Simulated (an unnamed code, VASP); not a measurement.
**KCl in VASP and in the unnamed code**

```
K Cl
1.0
     0.00000    3.08224    3.08224
     3.08224    0.00000    3.08224
     3.08224    3.08224    0.00000
K Cl
1 1
Cartesian
  0.0000 0.0000 0.0000
  3.0822 3.0822 3.0822
```

Alike in both runs: task single point; functional PBE0; k mesh 4 × 4 × 4; occupations fermi-dirac, width 0.05 eV; no spin polarisation.

|  | VASP | unnamed code |
| --- | --- | --- |
| version | VASP 6.6.1 | unnamed code |
| potentials or method | VASP PAW PBE potentials, release 64 (K_sv, Cl) | unnamed-code PAW |
| plane-wave cutoff (eV) | 520 | 420 |
| valence electrons in the cell | 16 | 16 |

VASP gave:

| Property | Result |
| --- | --- |
| gap on the k mesh at the Fermi level (eV) | 7.48 |
| least direct gap on the mesh (eV) | 7.48 |
| pressure (GPa) | 1.8 |

**Question.** Estimate the unnamed code's values.

**Answer.** gap on the k mesh at the Fermi level (eV): 7.47; least direct gap on the mesh (eV): 7.47; pressure (GPa): 1.8.

With one functional, cell and mesh, what is left measures potentials, basis and numerics.

The k mesh is coarse, so the values compare programs but aren't converged.

Time and hardware:

- unnamed code: 12 s of wall time on 1 NVIDIA H100 GPU, with 2 threads of an AMD EPYC 7R13 (Zen 3).

Each run was timed once on a host shared with other jobs, which can slow it. A run may also have computed things that aren't shown. The unnamed code was a development build.
